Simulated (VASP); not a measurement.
# CrCd (P1) in VASP: single point with PBE

Aim: the single point of CrCd with PBE.

All numbers are computed with VASP 6.6.1; they aren't measurements. Logs are shortened: lines on timing, memory, paths and dates and some standing lists are left out, and cuts for length are marked.

## Step 1: The cell of the first run

The typed cell holds 2 atoms: a = 3.230 Å, b = 3.492 Å, c = 3.345 Å, α = 88.67°, β = 87.06°, γ = 89.25°.

## Step 2: Single point, PBE

File INCAR:

```
SYSTEM = CrCd
ALGO     = Normal         ! electronic algorithm
EDIFF    = 1E-6           ! SCF threshold, eV
ENCUT    = 500            ! plane-wave cutoff, eV
GGA      = PE             ! functional
GGA_COMPAT= .False.      
ISIF     = 2              ! what is computed and relaxed
ISMEAR   = -1             ! smearing method
LASPH    = .True.         ! aspherical terms in the spheres
LCHARG   = .False.        ! write CHGCAR
LREAL    = .False.        ! projectors in reciprocal space
LWAVE    = .False.        ! write WAVECAR
NBANDS   = 19             ! bands
NELM     = 120            ! most SCF steps
PREC     = Accurate       ! precision mode
SIGMA    = 0.15           ! smearing width, eV
```

File KPOINTS:

```
k-points
0
Gamma
  3 3 3
  0 0 0
```

File POSCAR:

```
CrCd
1.0
    3.2286390000      0.0213340000      0.0842360000
    0.0213340000      3.4913380000      0.0395200000
    0.0842360000      0.0395200000      3.3438600000
Cd Cr
1 1
Direct
    0.4202170000      0.9491910000      0.6109340000
    0.9183460000      1.4602960000      1.0981380000
```

Potentials or basis: VASP PAW PBE potentials, release 64 (Cd, Cr_pv).

Command:

```
> cat potpaw_PBE.64/Cd/POTCAR potpaw_PBE.64/Cr_pv/POTCAR > POTCAR
> mpirun -np 1 vasp_std > vasp.out
```

OUTCAR:

```text
SYSTEM = CrCd
   EDIFF = 1E-6
   ENCUT = 500
   GGA = PE
   ISIF = 2
   ISMEAR = -1
   LASPH = .True.
   LREAL = .False.
   NELM = 120
   PREC = Accurate

 ion  position               nearest neighbor table
   1  0.420  0.949  0.611-   2 2.81   2 2.87   2 2.87   2 2.87   2 2.89   2 2.97   2 2.98   2 3.00

   2  0.918  0.460  0.098-   1 2.81   1 2.87   1 2.87   1 2.87   1 2.89   1 2.97   1 2.98   1 3.00

  LATTYP: Found a triclinic cell.
 ALAT       =     5.8382283217
 B/A-ratio  =     1.3113162868
 C/A-ratio  =     0.5729742153
 COS(alpha) =     0.0004153078
 COS(beta)  =     0.5874423818
 COS(gamma) =     0.7693095250

  Lattice vectors:

 A1 = (  -3.2915410000,   3.4304840000,  -3.3885760000)
 A2 = (  -3.1859710000,   6.9613420000,  -0.0051960000)
 A3 = (  -0.0842360000,  -0.0395200000,  -3.3438600000)

Analysis of symmetry for initial positions (statically):
=====================================================================
 Subroutine PRICEL returns:
 Original cell was already a primitive cell.

 Routine SETGRP: Setting up the symmetry group for a
 triclinic supercell.

 Subroutine GETGRP returns: Found  1 space group operations
 (whereof  1 operations were pure point group operations)
 out of a pool of  2 trial point group operations.

The static configuration has the point symmetry C_1 .

Analysis of symmetry for dynamics (positions and initial velocities):
=====================================================================
 Subroutine PRICEL returns:
 Original cell was already a primitive cell.

 Routine SETGRP: Setting up the symmetry group for a
 triclinic supercell.

 Subroutine GETGRP returns: Found  1 space group operations
 (whereof  1 operations were pure point group operations)
 out of a pool of  2 trial point group operations.

The dynamic configuration has the point symmetry C_1 .

 Subroutine INISYM returns: Found  1 space group operations
 (whereof  1 operations are pure point group operations),
 and found     1 'primitive' translations

----------------------------------------------------------------------------------------

                                     Primitive cell

  volume of cell :      37.6617

  direct lattice vectors                    reciprocal lattice vectors
     3.228639000  0.021334000  0.084236000     0.309943115 -0.001805784 -0.007786511
     0.021334000  3.491338000  0.039520000    -0.001805784  0.286471986 -0.003340230
     0.084236000  0.039520000  3.343860000    -0.007786511 -0.003340230  0.299291211

  length of vectors
     3.229808142  3.491626841  3.345154291     0.310046166  0.286497150  0.299411116

  position of ions in fractional coordinates (direct lattice)
     0.420217000  0.949191000  0.610934000
     0.918346000  0.460296000  0.098138000

  ion indices of the primitive-cell ions
   primitive index   ion index
                 1           1
                 2           2

----------------------------------------------------------------------------------------

 KPOINTS: k-points

Automatic generation of k-mesh.
 Grid dimensions read from file:
 generate k-points for:    3    3    3

 Generating k-lattice:

  Cartesian coordinates                     Fractional coordinates (reciprocal lattice)
     0.103314372 -0.000601928 -0.002595504     0.333333333  0.000000000  0.000000000
    -0.000601928  0.095490662 -0.001113410    -0.000000000  0.333333333 -0.000000000
    -0.002595504 -0.001113410  0.099763737     0.000000000  0.000000000  0.333333333

  Length of vectors
     0.103348722  0.095499050  0.099803705

  Shift w.r.t. Gamma in fractional coordinates (k-lattice)
     0.000000000  0.000000000  0.000000000

 Subroutine IBZKPT returns following result:
 ===========================================

 Found     14 irreducible k-points:

 Following reciprocal coordinates:
            Coordinates               Weight
  0.000000  0.000000  0.000000      1.000000
  0.333333  0.000000 -0.000000      2.000000
  0.000000  0.333333  0.000000      2.000000
  0.333333  0.333333 -0.000000      2.000000
 -0.333333  0.333333  0.000000      2.000000
  0.000000  0.000000  0.333333      2.000000
  0.333333 -0.000000  0.333333      2.000000
 -0.333333  0.000000  0.333333      2.000000
  0.000000  0.333333  0.333333      2.000000
  0.333333  0.333333  0.333333      2.000000
 -0.333333  0.333333  0.333333      2.000000
 -0.000000 -0.333333  0.333333      2.000000
  0.333333 -0.333333  0.333333      2.000000
 -0.333333 -0.333333  0.333333      2.000000
   k-points           NKPTS =     14   k-points in BZ     NKDIM =     14   number of bands    NBANDS=     19
   number of dos      NEDOS =    301   number of ions     NIONS =      2
   total plane-waves  NPLWV =  16128
   dimension x,y,z NGX =    24 NGY =   28 NGZ =   24
   dimension x,y,z NGXF=    48 NGYF=   56 NGZF=   48
   ions per type =               1   1
   NGX,Y,Z   is equivalent  to a cutoff of  12.35, 13.33, 11.93 a.u.
   NGXF,Y,Z  is equivalent  to a cutoff of  24.71, 26.66, 23.85 a.u.
 SYSTEM =  CrCd
   PREC   = accura    normal or accurate (medium, high low for compatibility)
   ISTART =      0    job   : 0-new  1-cont  2-samecut
   ICHARG =      2    charge: 1-file 2-atom 10-const
   ISPIN  =      1    spin polarized calculation?
   LNONCOLLINEAR =      F non collinear calculations
   LSORBIT =      F    spin-orbit coupling
   LASPH  =      T    aspherical Exc in radial PAW
   ENCUT  =  500.0 eV  36.75 Ry    6.06 a.u.   5.89  6.37  6.10*2*pi/ulx,y,z
   NELM   =    120;   NELMIN=  2; NELMDL= -5     # of ELM steps
   EDIFF  = 0.1E-05   stopping-criterion for ELM
   LREAL  =      F    real-space projection
   EDIFFG = 0.1E-04   stopping-criterion for IOM
   NSW    =      0    number of steps for IOM
   IBRION =     -1    ionic relax: 0-MD 1-quasi-New 2-CG
   NFREE  =      0    steps in history (QN), initial steepest desc. (CG)
   ISIF   =      2    stress and relaxation
   ISYM   =      2    0-nonsym 1-usesym 2-fastsym
   POTIM  = 0.5000    time-step for ionic-motion
   TEBEG  =    0.0;   TEEND  =   0.0 temperature during run
   PSTRESS=    0.0 pullay stress
   NELECT =      24.0000    total number of electrons
   NUPDOWN=      -1.0000    fix difference up-down
   EMIN   =  10.00;   EMAX   =-10.00  energy-range for DOS
   EFERMI =   0.00;   METHOD = LEGACY
   ISMEAR =    -1;   SIGMA  =   0.15  broadening in eV -4-tet -1-fermi 0-gaus
   EFERMI_NEDOS =   21; number of points for ismear=-14 and -15
   IALGO  =     38    algorithm
   IMIX   =      4    mixing-type and parameters
     AMIX     =   0.40;   BMIX     =  1.00
     AMIX_MAG =   1.60;   BMIX_MAG =  1.00
  volume/ion in A,a.u.               =      18.83       127.08
  Fermi-wavevector in a.u.,A,eV,Ry     =   1.408787  2.662221 27.003215  1.984680
  Thomas-Fermi vector in A             =   2.530909
   LORBIT       =      0    0 simple, 1 ext, 2 COOP (PROOUT), +10 PAW based schemes
   GGA     = PE    functional components
   LHFCALC =     F    Hartree Fock is set to
   AEXX    =    0.0000 exact exchange contribution
   IVDW    =     0    specifies the selected vdW correction
   LEPSILON=     F    determine dielectric tensor
   LRPA    =     F    only Hartree local field effects (RPA)
 non-spin polarized calculation
  energy-cutoff  :      500.00
  volume of cell :       37.66
 maximum number of plane-waves:       964
   NGX = 11   NGY = 13   NGZ = 13

 number of electron      23.9999993 magnetization

 Free energy of the ion-electron system (eV)
  ---------------------------------------------------
  ext. energy  EPLUGINS =         0.00000000
  ---------------------------------------------------
  free energy    TOTEN  =        -8.14229427 eV

  energy without entropy =       -7.78460647  energy(sigma->0) =       -7.96345037

 E-fermi :   4.4036     XC(G=0): -11.4008

 val. band max:        4.3925748227   @ k =   0.3333  -0.0000   0.3333
 cond. band min:       4.4503185886   @ k =   0.0000   0.0000   0.3333
 fundamental gap:      0.0577437659
 Fermi energy:         4.4036247691

 k-point     1 :       0.0000    0.0000    0.0000
  band No.  band energies     occupation
      1     -38.5068      2.00000
      2     -38.4937      2.00000
      3     -38.4793      2.00000
      4      -4.4017      2.00000
      5      -4.3092      2.00000
      6      -3.7928      2.00000
[... 11 lines left out ...]
     18      12.0785      0.00000
     19      14.2734      0.00000

 k-point     2 :       0.3333    0.0000   -0.0000
  band No.  band energies     occupation
      1     -38.5219      2.00000
      2     -38.4976      2.00000
      3     -38.4864      2.00000
      4      -4.2078      2.00000
      5      -4.0003      2.00000
      6      -3.9344      2.00000
[... 11 lines left out ...]
     18      12.9302      0.00000
     19      14.7689      0.00000

 k-point     3 :       0.0000    0.3333    0.0000
  band No.  band energies     occupation
      1     -38.5150      2.00000
      2     -38.4976      2.00000
      3     -38.4786      2.00000
      4      -4.3255      2.00000
      5      -4.0880      2.00000
      6      -3.8706      2.00000
[... 11 lines left out ...]
     18      13.5980      0.00000
     19      15.8129      0.00000

 k-point     4 :       0.3333    0.3333   -0.0000
  band No.  band energies     occupation
      1     -38.5219      2.00000
      2     -38.5074      2.00000
      3     -38.4864      2.00000
      4      -4.2163      2.00000
      5      -4.1408      2.00000
      6      -3.9067      2.00000
[... 187 lines left out ...]
     18      12.0882      0.00000
     19      15.3564      0.00000

 k-point    13 :       0.3333   -0.3333    0.3333
  band No.  band energies     occupation
      1     -38.5263      2.00000
      2     -38.5060      2.00000
      3     -38.5000      2.00000
      4      -4.1896      2.00000
      5      -4.1085      2.00000
      6      -4.0891      2.00000
[... 11 lines left out ...]
     18      12.0616      0.00000
     19      12.3539      0.00000

 k-point    14 :      -0.3333   -0.3333    0.3333
  band No.  band energies     occupation
      1     -38.5263      2.00000
      2     -38.5059      2.00000
      3     -38.5002      2.00000
      4      -4.2017      2.00000
      5      -4.1092      2.00000
      6      -4.0753      2.00000
[... 11 lines left out ...]
     18      12.0395      0.00000
     19      12.2146      0.00000

------------------------ aborting loop because EDIFF is reached ----------------------------------------

  FORCE on cell =-STRESS in cart. coord.  units (eV):
  Direction    XX          YY          ZZ          XY          YZ          ZX
  --------------------------------------------------------------------------------------
  -------------------------------------------------------------------------------------
  Total       -3.1857682     -2.4499870     -2.8830300     -0.1250717     -0.3417906     -0.6402140
  in kB     -135.5267009   -104.2256179   -122.6478264     -5.3207112    -14.5402143    -27.2355334
  external PRESSURE =    -120.8000484 kB  Pullay stress =       0.0000000 kB

 VOLUME and BASIS-vectors are now :
 -----------------------------------------------------------------------------
  energy-cutoff  :      500.00
  volume of cell :       37.66
      direct lattice vectors                 reciprocal lattice vectors
     3.228639000  0.021334000  0.084236000     0.309943115 -0.001805784 -0.007786511
     0.021334000  3.491338000  0.039520000    -0.001805784  0.286471986 -0.003340230
     0.084236000  0.039520000  3.343860000    -0.007786511 -0.003340230  0.299291211

 POSITION                                       TOTAL-FORCE (eV/Angst)
 -----------------------------------------------------------------------------------
      1.42844      3.34706      2.11579         0.000164      0.187565     -0.180767
      2.98309      1.63052      0.42371        -0.000164     -0.187565      0.180767
 -----------------------------------------------------------------------------------
    total drift:                                0.000494     -0.000231      0.000594

  FREE ENERGIE OF THE ION-ELECTRON SYSTEM (eV)
  ---------------------------------------------------
  free  energy   TOTEN  =        -8.1422942681 eV

  energy  without entropy=       -7.7846064723  energy(sigma->0) =       -7.96345037
```

It took 17 s on 1 thread of AMD EPYC, shared host; peak memory 0.11 GiB.

Results:

```
Free energy            : -8.1423 eV
Pressure               : -12.1 GPa
Largest force          : 0.260 eV/Å
Band gap on the k mesh : zero (band 12 reaches 4.86 eV, above the bottom of band 13 at 4.31 eV)
```

Forces on the atoms (eV/Å):
```
Cd   0.000  0.188 -0.181
Cr   0.000 -0.188  0.181
```

Stress tensor (GPa, compression positive):
```
-13.55  -0.53  -2.72
 -0.53 -10.42  -1.45
 -2.72  -1.45 -12.26
```

Caveat: the k points lie up to 0.65 Å⁻¹ apart. Spin polarisation is off, so any magnetic state and its effect on volume and gap are missing.
